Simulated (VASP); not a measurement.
# LuBAu3 (Pm-3m) in VASP: single point with PBE

Aim: the single point of LuBAu3 with PBE.

All numbers are computed with VASP 6.6.1; they aren't measurements. Logs are shortened: lines on timing, memory, paths and dates and some standing lists are left out, and cuts for length are marked.

### 1 The cell of the first run

The structure is cubic, space group Pm-3m (No. 221). Conventional cell: a = 4.276 Å, b = 4.276 Å, c = 4.276 Å, α = 90.00°, β = 90.00°, γ = 90.00°. Lu (site symmetry m-3m) has 12 Au at 3.02 Å and 8 B at 3.70 Å within 4.0 Å. B (site symmetry m-3m) has 6 Au at 2.14 Å within 2.8 Å. Within 2.8 Å of Au (site symmetry 4/mmm) lie 2 B at 2.14 Å.

### 2 Single point, PBE

POSCAR reads:

```
LuBAu3
1.0
    4.2758370000      0.0000000000      0.0000000000
    0.0000000000      4.2758370000      0.0000000000
    0.0000000000      0.0000000000      4.2758370000
Lu B Au
1 1 3
Direct
    0.0000000000      0.0000000000      0.0000000000
    0.5000000000      0.5000000000      0.5000000000
    0.0000000000      0.5000000000      0.5000000000
    0.5000000000      0.0000000000      0.5000000000
    0.5000000000      0.5000000000      0.0000000000
```

INCAR.step1 reads:

```
SYSTEM = LuBAu3
PREC     = Accurate       ! precision mode
ENCUT    = 520            ! plane-wave cutoff, eV
EDIFF    = 1E-6           ! SCF threshold, eV
ISMEAR   = -1             ! smearing method
SIGMA    = 0.0212         ! smearing width, eV
LREAL    = .FALSE.        ! projectors in reciprocal space
LASPH    = .TRUE.         ! aspherical terms in the spheres
NELM     = 120            ! most SCF steps
ALGO     = Normal         ! electronic algorithm
ISIF     = 2              ! what is computed and relaxed
LWAVE    = .FALSE.        ! write WAVECAR
LCHARG   = .TRUE.         ! write CHGCAR
LMAXMIX  = 4              ! l up to which the mixer works
GGA      = PE             ! functional
NBANDS   = 38             ! bands
GGA_COMPAT= .FALSE.      
NEDOS    = 2001           ! points of the DOS
LORBIT   = 11             ! projections on sites
```

KPOINTS.step1 reads:

```
regular mesh
0
G
  8 8 8
  0 0 0
```

INCAR.step2 reads:

```
SYSTEM = LuBAu3
PREC     = Accurate       ! precision mode
ENCUT    = 520            ! plane-wave cutoff, eV
EDIFF    = 1E-6           ! SCF threshold, eV
ISMEAR   = -5             ! smearing method
SIGMA    = 0.0212         ! smearing width, eV
LREAL    = .FALSE.        ! projectors in reciprocal space
LASPH    = .TRUE.         ! aspherical terms in the spheres
NELM     = 120            ! most SCF steps
ALGO     = Normal         ! electronic algorithm
ISIF     = 2              ! what is computed and relaxed
LWAVE    = .FALSE.        ! write WAVECAR
LCHARG   = .FALSE.        ! write CHGCAR
LMAXMIX  = 4              ! l up to which the mixer works
GGA      = PE             ! functional
LORBIT   = 11             ! projections on sites
NEDOS    = 2001           ! points of the DOS
ICHARG   = 11             ! starting density
GGA_COMPAT= .FALSE.
```

KPOINTS.step2 reads:

```
regular mesh
0
G
  12 12 12
  0 0 0
```

Potentials or basis: VASP PAW PBE potentials, release 64 (Lu, B, Au).

On the command line:

```sh
cat potpaw_PBE.64/Lu/POTCAR potpaw_PBE.64/B/POTCAR potpaw_PBE.64/Au/POTCAR > POTCAR
cp INCAR.step1 INCAR
cp KPOINTS.step1 KPOINTS
mpirun -np 1 vasp_std > vasp.out
cp INCAR.step2 INCAR
cp KPOINTS.step2 KPOINTS
mpirun -np 1 vasp_std > vasp.out
```

OUTCAR:

```text
SYSTEM = LuBAu3
   PREC = Accurate
   ENCUT = 520
   EDIFF = 1E-6
   ISMEAR = -5
   LREAL = .FALSE.
   LASPH = .TRUE.
   NELM = 120
   ISIF = 2
   GGA = PE
   LORBIT = 11
   ICHARG = 11

 ion  position               nearest neighbor table
   1  0.000  0.000  0.000-   3 3.02   4 3.02   5 3.02   3 3.02   4 3.02   3 3.02   5 3.02   3 3.02
                             4 3.02   5 3.02   4 3.02   5 3.02
   2  0.500  0.500  0.500-   3 2.14   4 2.14   5 2.14   5 2.14   4 2.14   3 2.14
   3  0.000  0.500  0.500-   2 2.14   2 2.14   4 3.02   5 3.02   1 3.02   5 3.02   1 3.02   4 3.02
                             1 3.02   1 3.02   4 3.02   5 3.02   5 3.02   4 3.02
   4  0.500  0.000  0.500-   2 2.14   2 2.14   3 3.02   5 3.02   1 3.02   5 3.02   1 3.02   3 3.02
                             5 3.02   5 3.02   1 3.02   3 3.02   1 3.02   3 3.02
   5  0.500  0.500  0.000-   2 2.14   2 2.14   3 3.02   4 3.02   1 3.02   3 3.02   4 3.02   1 3.02
                             4 3.02   4 3.02   1 3.02   3 3.02   3 3.02   1 3.02

  LATTYP: Found a simple cubic cell.
 ALAT       =     4.2758370000

  Lattice vectors:

 A1 = (   4.2758370000,   0.0000000000,   0.0000000000)
 A2 = (   0.0000000000,   4.2758370000,   0.0000000000)
 A3 = (   0.0000000000,   0.0000000000,   4.2758370000)

Analysis of symmetry for initial positions (statically):
=====================================================================
 Subroutine PRICEL returns:
 Original cell was already a primitive cell.

 Routine SETGRP: Setting up the symmetry group for a
 simple cubic supercell.

 Subroutine GETGRP returns: Found 48 space group operations
 (whereof 48 operations were pure point group operations)
 out of a pool of 48 trial point group operations.

The static configuration has the point symmetry O_h .

Analysis of symmetry for dynamics (positions and initial velocities):
=====================================================================
 Subroutine PRICEL returns:
 Original cell was already a primitive cell.

 Routine SETGRP: Setting up the symmetry group for a
 simple cubic supercell.

 Subroutine GETGRP returns: Found 48 space group operations
 (whereof 48 operations were pure point group operations)
 out of a pool of 48 trial point group operations.

The dynamic configuration has the point symmetry O_h .

 Subroutine INISYM returns: Found 48 space group operations
 (whereof 48 operations are pure point group operations),
 and found     1 'primitive' translations

----------------------------------------------------------------------------------------

                                     Primitive cell

  volume of cell :      78.1742

  direct lattice vectors                    reciprocal lattice vectors
     4.275837000  0.000000000  0.000000000     0.233872339  0.000000000  0.000000000
     0.000000000  4.275837000  0.000000000     0.000000000  0.233872339  0.000000000
     0.000000000  0.000000000  4.275837000     0.000000000  0.000000000  0.233872339

  length of vectors
     4.275837000  4.275837000  4.275837000     0.233872339  0.233872339  0.233872339

  position of ions in fractional coordinates (direct lattice)
     0.000000000  0.000000000  0.000000000
     0.500000000  0.500000000  0.500000000
     0.000000000  0.500000000  0.500000000
     0.500000000  0.000000000  0.500000000
     0.500000000  0.500000000  0.000000000

  ion indices of the primitive-cell ions
   primitive index   ion index
                 1           1
                 2           2
                 3           3
                 4           4
                 5           5

----------------------------------------------------------------------------------------

 KPOINTS: regular mesh

Automatic generation of k-mesh.
 Grid dimensions read from file:
 generate k-points for:   12   12   12

 Generating k-lattice:

  Cartesian coordinates                     Fractional coordinates (reciprocal lattice)
     0.019489362  0.000000000  0.000000000     0.083333333  0.000000000  0.000000000
     0.000000000  0.019489362  0.000000000     0.000000000  0.083333333  0.000000000
     0.000000000  0.000000000  0.019489362     0.000000000  0.000000000  0.083333333

  Length of vectors
     0.019489362  0.019489362  0.019489362

  Shift w.r.t. Gamma in fractional coordinates (k-lattice)
     0.000000000  0.000000000  0.000000000

 TETIRR: Found    854 inequivalent tetrahedra from    10368

 Subroutine IBZKPT returns following result:
 ===========================================

 Found     84 irreducible k-points:

 Following reciprocal coordinates:
            Coordinates               Weight
  0.000000  0.000000  0.000000      1.000000
  0.083333  0.000000  0.000000      6.000000
  0.166667  0.000000  0.000000      6.000000
  0.250000  0.000000  0.000000      6.000000
  0.333333  0.000000  0.000000      6.000000
  0.416667  0.000000  0.000000      6.000000
[... 16 lines left out ...]
  0.333333  0.333333  0.000000     12.000000
  0.416667  0.333333  0.000000     24.000000
 [... further k-points ...]
   k-points           NKPTS =     84   k-points in BZ     NKDIM =     84   number of bands    NBANDS=     36
   number of dos      NEDOS =   2001   number of ions     NIONS =      5
   total plane-waves  NPLWV =  32768
   dimension x,y,z NGX =    32 NGY =   32 NGZ =   32
   dimension x,y,z NGXF=    64 NGYF=   64 NGZF=   64
   ions per type =               1   1   3
   NGX,Y,Z   is equivalent  to a cutoff of  12.44, 12.44, 12.44 a.u.
   NGXF,Y,Z  is equivalent  to a cutoff of  24.88, 24.88, 24.88 a.u.
 SYSTEM =  LuBAu3
   PREC   = accura    normal or accurate (medium, high low for compatibility)
   ISTART =      0    job   : 0-new  1-cont  2-samecut
   ICHARG =     11    charge: 1-file 2-atom 10-const
   ISPIN  =      1    spin polarized calculation?
   LNONCOLLINEAR =      F non collinear calculations
   LSORBIT =      F    spin-orbit coupling
   LASPH  =      T    aspherical Exc in radial PAW
   ENCUT  =  520.0 eV  38.22 Ry    6.18 a.u.   7.95  7.95  7.95*2*pi/ulx,y,z
   NELM   =    120;   NELMIN=  2; NELMDL=  0     # of ELM steps
   EDIFF  = 0.1E-05   stopping-criterion for ELM
   LREAL  =      F    real-space projection
   EDIFFG = 0.1E-04   stopping-criterion for IOM
   NSW    =      0    number of steps for IOM
   IBRION =     -1    ionic relax: 0-MD 1-quasi-New 2-CG
   NFREE  =      0    steps in history (QN), initial steepest desc. (CG)
   ISIF   =      2    stress and relaxation
   ISYM   =      2    0-nonsym 1-usesym 2-fastsym
   POTIM  = 0.5000    time-step for ionic-motion
   TEBEG  =    0.0;   TEEND  =   0.0 temperature during run
   PSTRESS=    0.0 pullay stress
   NELECT =      61.0000    total number of electrons
   NUPDOWN=      -1.0000    fix difference up-down
   EMIN   =  10.00;   EMAX   =-10.00  energy-range for DOS
   EFERMI =   0.00;   METHOD = LEGACY
   ISMEAR =    -5;   SIGMA  =   0.02  broadening in eV -4-tet -1-fermi 0-gaus
   EFERMI_NEDOS =   21; number of points for ismear=-14 and -15
   IALGO  =     38    algorithm
   IMIX   =      4    mixing-type and parameters
     AMIX     =   0.40;   BMIX     =  1.00
     AMIX_MAG =   1.60;   BMIX_MAG =  1.00
  volume/ion in A,a.u.               =      15.63       105.51
  Fermi-wavevector in a.u.,A,eV,Ry     =   1.507175  2.848147 30.906668  2.271576
  Thomas-Fermi vector in A             =   2.617795
   LORBIT       =     11    0 simple, 1 ext, 2 COOP (PROOUT), +10 PAW based schemes
   GGA     = PE    functional components
   LHFCALC =     F    Hartree Fock is set to
   AEXX    =    0.0000 exact exchange contribution
   IVDW    =     0    specifies the selected vdW correction
   LEPSILON=     F    determine dielectric tensor
   LRPA    =     F    only Hartree local field effects (RPA)
 non-spin polarized calculation
 Fermi weights with tetrahedron method with Bloechl corrections
  energy-cutoff  :      520.00
  volume of cell :       78.17
 maximum number of plane-waves:      2176
 NGX is ok and might be reduce to    32

 number of electron      61.0000015 magnetization

 Free energy of the ion-electron system (eV)
  ---------------------------------------------------
  ext. energy  EPLUGINS =         0.00000000
  ---------------------------------------------------
  free energy    TOTEN  =       -21.22167992 eV

  energy without entropy =      -21.22167992  energy(sigma->0) =      -21.22167992

 E-fermi :   9.0124     XC(G=0): -12.6010

 val. band max:        9.0487203561   @ k =   0.4167   0.4167   0.0833
 cond. band min:       8.9285481063   @ k =   0.4167   0.2500   0.0000
 fundamental gap:     -0.1201722498
 Fermi energy:         9.0123639305

 k-point     1 :       0.0000    0.0000    0.0000
  band No.  band energies     occupation
      1     -48.1633      2.00000
      2     -18.8443      2.00000
      3     -18.8443      2.00000
      4     -18.8443      2.00000
      5      -3.8410      2.00000
      6       0.3829      2.00000
[... 28 lines left out ...]
     35      13.0713      0.00000
     36      13.7244      0.00000

 k-point     2 :       0.0833    0.0000    0.0000
  band No.  band energies     occupation
      1     -48.1633      2.00000
      2     -18.8473      2.00000
      3     -18.8445      2.00000
      4     -18.8445      2.00000
      5      -3.7846      2.00000
      6       0.4399      2.00000
[... 28 lines left out ...]
     35      13.0383      0.00000
     36      13.3727      0.00000

 k-point     3 :       0.1667    0.0000    0.0000
  band No.  band energies     occupation
      1     -48.1632      2.00000
      2     -18.8554      2.00000
      3     -18.8452      2.00000
      4     -18.8452      2.00000
      5      -3.6202      2.00000
      6       0.6045      2.00000
[... 28 lines left out ...]
     35      12.9866      0.00000
     36      13.0716      0.00000
[... 742 lines left out ...]
 k-point    23 :       0.3333    0.3333    0.0000
  band No.  band energies     occupation
      1     -48.1625      2.00000
      2     -18.8751      2.00000
      3     -18.8702      2.00000
      4     -18.8492      2.00000
      5      -2.2928      2.00000
      6       0.9264      2.00000
[... 28 lines left out ...]
     35      11.4499      0.00000
     36      11.7945      0.00000

 k-point    24 :       0.4167    0.3333    0.0000
  band No.  band energies     occupation
      1     -48.1624      2.00000
      2     -18.8791      2.00000
      3     -18.8712      2.00000
      4     -18.8498      2.00000
      5      -1.9963      2.00000
      6       0.5440      2.00000
[... 28 lines left out ...]
     35      11.7930      0.00000
     36      11.8636      0.00000

 [... further k-points ...]
[... 5 lines left out ...]
  --------------------------------------------------------------------------------------
  -------------------------------------------------------------------------------------
  Total       10.9033370     10.9033370     10.9033370      0.0000000      0.0000000      0.0000000
  in kB      223.4635000    223.4635000    223.4635000      0.0000000      0.0000000      0.0000000
  external PRESSURE =     223.4635000 kB  Pullay stress =       0.0000000 kB

 VOLUME and BASIS-vectors are now :
 -----------------------------------------------------------------------------
  energy-cutoff  :      520.00
  volume of cell :       78.17
      direct lattice vectors                 reciprocal lattice vectors
     4.275837000  0.000000000  0.000000000     0.233872339  0.000000000  0.000000000
     0.000000000  4.275837000  0.000000000     0.000000000  0.233872339  0.000000000
     0.000000000  0.000000000  4.275837000     0.000000000  0.000000000  0.233872339

 POSITION                                       TOTAL-FORCE (eV/Angst)
 -----------------------------------------------------------------------------------
      0.00000      0.00000      0.00000         0.000000      0.000000      0.000000
      2.13792      2.13792      2.13792         0.000000      0.000000      0.000000
      0.00000      2.13792      2.13792         0.000000      0.000000      0.000000
      2.13792      0.00000      2.13792         0.000000      0.000000      0.000000
      2.13792      2.13792      0.00000         0.000000      0.000000      0.000000
 -----------------------------------------------------------------------------------
    total drift:                                0.000000     -0.000000     -0.000000

  FREE ENERGIE OF THE ION-ELECTRON SYSTEM (eV)
  ---------------------------------------------------
  free  energy   TOTEN  =       -21.2216799183 eV

  energy  without entropy=      -21.2216799183  energy(sigma->0) =      -21.22167992

 total charge

# of ion       s       p       d       f       tot
--------------------------------------------------
    1        2.242   6.093   0.778  14.007  23.119
    2        0.686   1.195   0.000   0.000   1.881
    3        0.708   0.527   8.699   0.000   9.934
    4        0.708   0.527   8.699   0.000   9.934
    5        0.708   0.527   8.699   0.000   9.934
--------------------------------------------------
tot          5.050   8.869  26.876  14.007  54.802
```

Wall time 2.9 min (1 thread of Intel Xeon (Emerald Rapids), shared host); peak memory 0.36 GiB.

Results:

```yaml
Valence_electrons_inside_the_program's_atomic_spheres: Lu 23.12; B 1.88; Au 9.93
```

Levels at points of the mesh, in eV from the Fermi level:
```
           k point  band 28  band 29  band 30  band 31  band 32  band 33
(0.00, 0.00, 0.00)    -3.04    -3.04    -3.04     0.28     0.28     4.05
(0.50, 0.00, 0.00)    -3.54    -0.92    -0.92     0.90     1.44     1.86
(0.50, 0.50, 0.00)    -3.12    -2.58    -2.58     1.10     1.10     1.18
(0.50, 0.50, 0.50)    -1.72    -1.72    -1.72    -1.41    -1.41    -1.41
```

Caveat: spin-orbit coupling is left out, which moves the levels of the heavy elements.
